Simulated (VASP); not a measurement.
# SrBe2 (P6_3/mmc) in VASP: single point with r2SCAN

Aim: the single point of SrBe2 with r2SCAN.

Everything below comes from runs of VASP 6.6.1. Logs are shortened: lines on timing, memory, paths and dates and some standing lists are left out, and cuts for length are marked.

## Step 1: The cell of the first run

It takes space group P6_3/mmc (No. 194, hexagonal). The conventional cell has a = 5.835 Å, b = 5.835 Å, c = 7.788 Å, α = 90.00°, β = 90.00°, γ = 120.00°. Within 3.0 Å of Be (site symmetry -3m) lie 6 Be at 2.29 Å. Be (site symmetry mm2) has 4 Be at 2.09 to 2.29 Å within 2.8 Å. Within 4.1 Å of Sr (site symmetry 3m) lie 12 Be at 3.10 to 3.39 Å and 4 Sr at 3.33 to 3.42 Å.

## Step 2: Single point, r2SCAN

Contents of POSCAR:

```
SrBe2
1.0
    5.8354080797      0.0000000000      0.0000000000
   -2.9177040399      5.0536116385      0.0000000000
    0.0000000000      0.0000000000      7.7883402532
Be Sr
8 4
Direct
    0.0000000000      0.0000000000      0.0000000000
    0.0000000000      0.0000000000      0.5000000000
    0.8804893316      0.7609786633      0.2500000000
    0.1195106684      0.8804893316      0.7500000000
    0.2390213367      0.1195106684      0.2500000000
    0.1195106684      0.2390213367      0.7500000000
    0.8804893316      0.1195106684      0.2500000000
    0.7609786633      0.8804893316      0.7500000000
    0.3333333333      0.6666666667      0.0362281786
    0.6666666667      0.3333333333      0.5362281786
    0.3333333333      0.6666666667      0.4637718214
    0.6666666667      0.3333333333      0.9637718214
```

Contents of INCAR.step1:

```
ALGO = Normal ; EDIFF = 1E-4
ENCUT = 520 ; GGA = PE
ISMEAR = 1 ; LASPH = True
LCHARG = False ; LREAL = False
LWAVE = True ; NBANDS = 40
NELM = 80 ; PREC = Accurate
SIGMA = 0.0207
```

Contents of INCAR.step2:

```
ALGO = Normal ; EDIFF = 1E-7
ENCUT = 520 ; ISIF = 2
ISMEAR = 1 ; ISTART = 1
LASPH = True ; LCHARG = True
LELF = True ; LMIXTAU = True
LREAL = False ; LVHAR = True
LWAVE = False ; METAGGA = R2SCAN
NBANDS = 40 ; NELM = 80
PREC = Accurate ; SIGMA = 0.0207
```

Contents of KPOINTS:

```
k-points
0
Gamma
  6 6 4
```

Potentials or basis: VASP PAW PBE potentials, release 64 (Be, Sr_sv).

Command:

```
$ cat potpaw_PBE.64/Be/POTCAR potpaw_PBE.64/Sr_sv/POTCAR > POTCAR
$ cp INCAR.step1 INCAR
$ mpirun -np 1 vasp_std > vasp.out
$ cp INCAR.step2 INCAR
$ mpirun -np 1 vasp_std > vasp.out
```

OUTCAR:

```text
EDIFF = 1E-7
   ENCUT = 520
   ISIF = 2
   ISMEAR = 1
   ISTART = 1
   LASPH = True
   LREAL = False
   METAGGA = R2SCAN
   NELM = 80
   PREC = Accurate

 ion  position               nearest neighbor table
   1  0.000  0.000  0.000-   5 2.29   8 2.29   6 2.29   3 2.29   7 2.29   4 2.29   9 3.38  12 3.38
                            12 3.38   9 3.38  12 3.38   9 3.38
   2  0.000  0.000  0.500-   5 2.29   8 2.29   6 2.29   3 2.29   7 2.29   4 2.29  10 3.38  11 3.38
                            10 3.38  11 3.38  10 3.38  11 3.38
   3  0.880  0.761  0.250-   5 2.09   7 2.09   1 2.29   2 2.29  10 3.10  12 3.10   9 3.39  11 3.39
                            11 3.39   9 3.39
   4  0.120  0.880  0.750-   8 2.09   6 2.09   1 2.29   2 2.29   9 3.10  11 3.10  10 3.39  12 3.39
                            10 3.39  12 3.39
   5  0.239  0.120  0.250-   7 2.09   3 2.09   1 2.29   2 2.29  10 3.10  12 3.10  11 3.39   9 3.39
                             9 3.39  11 3.39
   6  0.120  0.239  0.750-   8 2.09   4 2.09   1 2.29   2 2.29   9 3.10  11 3.10  10 3.39  12 3.39
                            10 3.39  12 3.39
   7  0.880  0.120  0.250-   5 2.09   3 2.09   1 2.29   2 2.29  10 3.10  12 3.10   9 3.39  11 3.39
                             9 3.39  11 3.39
   8  0.761  0.880  0.750-   4 2.09   6 2.09   1 2.29   2 2.29   9 3.10  11 3.10  10 3.39  12 3.39
                            10 3.39  12 3.39
   9  0.333  0.667  0.036-   4 3.10   8 3.10   6 3.10  11 3.33   1 3.38   1 3.38   1 3.38   3 3.39
                             7 3.39   3 3.39   7 3.39   5 3.39   5 3.39  12 3.42  12 3.42  12 3.42
  10  0.667  0.333  0.536-   7 3.10   5 3.10   3 3.10  12 3.33   2 3.38   2 3.38   2 3.38   6 3.39
                             4 3.39   6 3.39   4 3.39   8 3.39   8 3.39  11 3.42  11 3.42  11 3.42
  11  0.333  0.667  0.464-   4 3.10   8 3.10   6 3.10   9 3.33   2 3.38   2 3.38   2 3.38   3 3.39
                             7 3.39   3 3.39   7 3.39   5 3.39   5 3.39  10 3.42  10 3.42  10 3.42
  12  0.667  0.333  0.964-   7 3.10   5 3.10   3 3.10  10 3.33   1 3.38   1 3.38   1 3.38   6 3.39
                             4 3.39   6 3.39   4 3.39   8 3.39   8 3.39   9 3.42   9 3.42   9 3.42

  LATTYP: Found a hexagonal cell.
 ALAT       =     5.8354080797
 C/A-ratio  =     1.3346693405

  Lattice vectors:

 A1 = (   5.8354080797,   0.0000000000,   0.0000000000)
 A2 = (  -2.9177040399,   5.0536116385,   0.0000000000)
 A3 = (   0.0000000000,   0.0000000000,   7.7883402532)

Analysis of symmetry for initial positions (statically):
=====================================================================
 Subroutine PRICEL returns:
 Original cell was already a primitive cell.

 Routine SETGRP: Setting up the symmetry group for a
 hexagonal supercell.

 Subroutine GETGRP returns: Found 24 space group operations
 (whereof 12 operations were pure point group operations)
 out of a pool of 24 trial point group operations.

The static configuration has the point symmetry D_3d.
 The point group associated with its full space group is D_6h.

Analysis of symmetry for dynamics (positions and initial velocities):
=====================================================================
 Subroutine PRICEL returns:
 Original cell was already a primitive cell.

 Routine SETGRP: Setting up the symmetry group for a
 hexagonal supercell.

 Subroutine GETGRP returns: Found 24 space group operations
 (whereof 12 operations were pure point group operations)
 out of a pool of 24 trial point group operations.

The dynamic configuration has the point symmetry D_3d.
 The point group associated with its full space group is D_6h.

 Subroutine INISYM returns: Found 24 space group operations
 (whereof 12 operations are pure point group operations),
 and found     1 'primitive' translations

----------------------------------------------------------------------------------------

                                     Primitive cell

  volume of cell :     229.6773

  direct lattice vectors                    reciprocal lattice vectors
     5.835408080  0.000000000  0.000000000     0.171367621  0.098939142  0.000000000
    -2.917704040  5.053611638  0.000000000     0.000000000  0.197878284  0.000000000
     0.000000000  0.000000000  7.788340253     0.000000000  0.000000000  0.128397061

  length of vectors
     5.835408080  5.835408080  7.788340253     0.197878284  0.197878284  0.128397061

  position of ions in fractional coordinates (direct lattice)
     0.000000000  0.000000000  0.000000000
     0.000000000  0.000000000  0.500000000
[... 39 lines left out ...]
     0.000000000  0.000000000  0.032099265     0.000000000  0.000000000  0.250000000

  Length of vectors
     0.032979714  0.032979714  0.032099265

  Shift w.r.t. Gamma in fractional coordinates (k-lattice)
     0.000000000  0.000000000  0.000000000

 Subroutine IBZKPT returns following result:
 ===========================================

 Found     21 irreducible k-points:

 Following reciprocal coordinates:
            Coordinates               Weight
  0.000000  0.000000  0.000000      1.000000
  0.166667  0.000000  0.000000      6.000000
  0.333333 -0.000000  0.000000      6.000000
  0.500000 -0.000000  0.000000      3.000000
  0.166667  0.166667  0.000000      6.000000
  0.333333  0.166667  0.000000     12.000000
[... 13 lines left out ...]
  0.333333  0.166667  0.500000     12.000000
  0.333333  0.333333  0.500000      2.000000
   k-points           NKPTS =     21   k-points in BZ     NKDIM =     21   number of bands    NBANDS=     40
   number of dos      NEDOS =    301   number of ions     NIONS =     12
   total plane-waves  NPLWV = 138240
   dimension x,y,z NGX =    48 NGY =   48 NGZ =   60
   dimension x,y,z NGXF=    96 NGYF=   96 NGZF=  120
   ions per type =               8   4
   NGX,Y,Z   is equivalent  to a cutoff of  13.67, 13.67, 12.81 a.u.
   NGXF,Y,Z  is equivalent  to a cutoff of  27.35, 27.35, 25.61 a.u.
 SYSTEM =  unknown system
   PREC   = accura    normal or accurate (medium, high low for compatibility)
   ISTART =      1    job   : 0-new  1-cont  2-samecut
   ICHARG =      0    charge: 1-file 2-atom 10-const
   ISPIN  =      1    spin polarized calculation?
   LNONCOLLINEAR =      F non collinear calculations
   LSORBIT =      F    spin-orbit coupling
   LASPH  =      T    aspherical Exc in radial PAW
   ENCUT  =  520.0 eV  38.22 Ry    6.18 a.u.  10.85 10.85 14.48*2*pi/ulx,y,z
   NELM   =     80;   NELMIN=  2; NELMDL=  0     # of ELM steps
   EDIFF  = 0.1E-06   stopping-criterion for ELM
   LREAL  =      F    real-space projection
   EDIFFG = 0.1E-05   stopping-criterion for IOM
   NSW    =      0    number of steps for IOM
   IBRION =     -1    ionic relax: 0-MD 1-quasi-New 2-CG
   NFREE  =      0    steps in history (QN), initial steepest desc. (CG)
   ISIF   =      2    stress and relaxation
   ISYM   =      2    0-nonsym 1-usesym 2-fastsym
   POTIM  = 0.5000    time-step for ionic-motion
   TEBEG  =    0.0;   TEEND  =   0.0 temperature during run
   PSTRESS=    0.0 pullay stress
   NELECT =      56.0000    total number of electrons
   NUPDOWN=      -1.0000    fix difference up-down
   EMIN   =  10.00;   EMAX   =-10.00  energy-range for DOS
   EFERMI =   0.00;   METHOD = LEGACY
   ISMEAR =     1;   SIGMA  =   0.02  broadening in eV -4-tet -1-fermi 0-gaus
   EFERMI_NEDOS =   21; number of points for ismear=-14 and -15
   IALGO  =     38    algorithm
   IMIX   =      4    mixing-type and parameters
     AMIX     =   0.40;   BMIX     =  1.00
     AMIX_MAG =   1.60;   BMIX_MAG =  1.00
  volume/ion in A,a.u.               =      19.14       129.16
  Fermi-wavevector in a.u.,A,eV,Ry     =   1.022739  1.932697 14.231628  1.045995
  Thomas-Fermi vector in A             =   2.156435
   LORBIT       =      0    0 simple, 1 ext, 2 COOP (PROOUT), +10 PAW based schemes
   METAGGA = R2SCAN    functional components
   LHFCALC =     F    Hartree Fock is set to
   AEXX    =    0.0000 exact exchange contribution
   IVDW    =     0    specifies the selected vdW correction
   LEPSILON=     F    determine dielectric tensor
   LRPA    =     F    only Hartree local field effects (RPA)
 non-spin polarized calculation
 Methfessel and Paxton  Order N= 1 SIGMA  =   0.02
  energy-cutoff  :      520.00
  volume of cell :      229.68
 maximum number of plane-waves:      6225
 NGX is ok and might be reduce to    48

 number of electron      55.9999999 magnetization

 Free energy of the ion-electron system (eV)
  ---------------------------------------------------
  ext. energy  EPLUGINS =         0.00000000
  ---------------------------------------------------
  free energy    TOTEN  =       -91.13106029 eV

  energy without entropy =      -91.13074351  energy(sigma->0) =      -91.13095469

 E-fermi :   3.0545     XC(G=0):  -9.5993

 val. band max:        3.0379155318   @ k =   0.0000   0.0000   0.2500
 cond. band min:       3.0588672114   @ k =   0.1667   0.0000   0.2500
 fundamental gap:      0.0209516796
 Fermi energy:         3.0544962273

 k-point     1 :       0.0000    0.0000    0.0000
  band No.  band energies     occupation
      1     -33.7077      2.00000
      2     -33.6547      2.00000
      3     -33.5934      2.00000
      4     -33.5418      2.00000
      5     -15.4341      2.00000
      6     -15.3884      2.00000
[... 892 lines left out ...]
     39       6.7435      0.00000
     40       6.7435      0.00000

------------------------ aborting loop because EDIFF is reached ----------------------------------------

  FORCE on cell =-STRESS in cart. coord.  units (eV):
  Direction    XX          YY          ZZ          XY          YZ          ZX
  --------------------------------------------------------------------------------------
  -------------------------------------------------------------------------------------
  Total        0.1902654      0.1902654      0.1588163     -0.0000000      0.0000000     -0.0000000
  in kB        1.3272491      1.3272491      1.1078672     -0.0000000      0.0000000     -0.0000000
  external PRESSURE =       1.2541218 kB  Pullay stress =       0.0000000 kB

 VOLUME and BASIS-vectors are now :
 -----------------------------------------------------------------------------
  energy-cutoff  :      520.00
  volume of cell :      229.68
      direct lattice vectors                 reciprocal lattice vectors
     5.835408080  0.000000000  0.000000000     0.171367621  0.098939142  0.000000000
    -2.917704040  5.053611638  0.000000000     0.000000000  0.197878284  0.000000000
     0.000000000  0.000000000  7.788340253     0.000000000  0.000000000  0.128397061

 POSITION                                       TOTAL-FORCE (eV/Angst)
 -----------------------------------------------------------------------------------
      0.00000      0.00000      0.00000        -0.000000     -0.000000      0.000000
      0.00000      0.00000      3.89417        -0.000000     -0.000000      0.000000
      2.91770      3.84569      1.94709         0.000000     -0.011621      0.000000
     -1.87161      4.44965      5.84126         0.010064     -0.005811      0.000000
      1.04609      0.60396      1.94709         0.010064      0.005811     -0.000000
      0.00000      1.20792      5.84126        -0.000000      0.011621     -0.000000
      4.78932      0.60396      1.94709        -0.010064      0.005811     -0.000000
      1.87161      4.44965      5.84126        -0.010064     -0.005811      0.000000
     -0.00000      3.36907      0.28216        -0.000000     -0.000000      0.003989
      2.91770      1.68454      4.17633        -0.000000     -0.000000      0.003989
     -0.00000      3.36907      3.61201        -0.000000     -0.000000     -0.003989
      2.91770      1.68454      7.50618        -0.000000     -0.000000     -0.003989
 -----------------------------------------------------------------------------------
    total drift:                               -0.000000     -0.000000     -0.000000

  FREE ENERGIE OF THE ION-ELECTRON SYSTEM (eV)
  ---------------------------------------------------
  free  energy   TOTEN  =       -91.1310602856 eV

  energy  without entropy=      -91.1307435068  energy(sigma->0) =      -91.13095469
```

It took 21 min on 1 thread of Intel Xeon (Emerald Rapids), shared host; peak memory 0.48 GiB.

Results:

```yaml
Free_energy: -91.1311 eV
Pressure: 0.1 GPa
Largest_force: 0.012 eV/Å
Band_gap_on_the_k_mesh: zero (bands 28 and 29 overlap by 1.21 eV)
```

Forces on the atoms (eV/Å):
```
Be   0.000  0.000  0.000
Be   0.000  0.000  0.000
Be   0.000 -0.012  0.000
Be   0.010 -0.006  0.000
Be   0.010  0.006  0.000
Be   0.000  0.012  0.000
Be  -0.010  0.006  0.000
Be  -0.010 -0.006  0.000
Sr   0.000  0.000  0.004
Sr   0.000  0.000  0.004
Sr   0.000  0.000 -0.004
Sr   0.000  0.000 -0.004
```

Caveat: the PAW data sets were made with another functional, which shifts forces and pressure a little.

The gap in the log of VASP goes by the Fermi energy; the results here count the filled bands.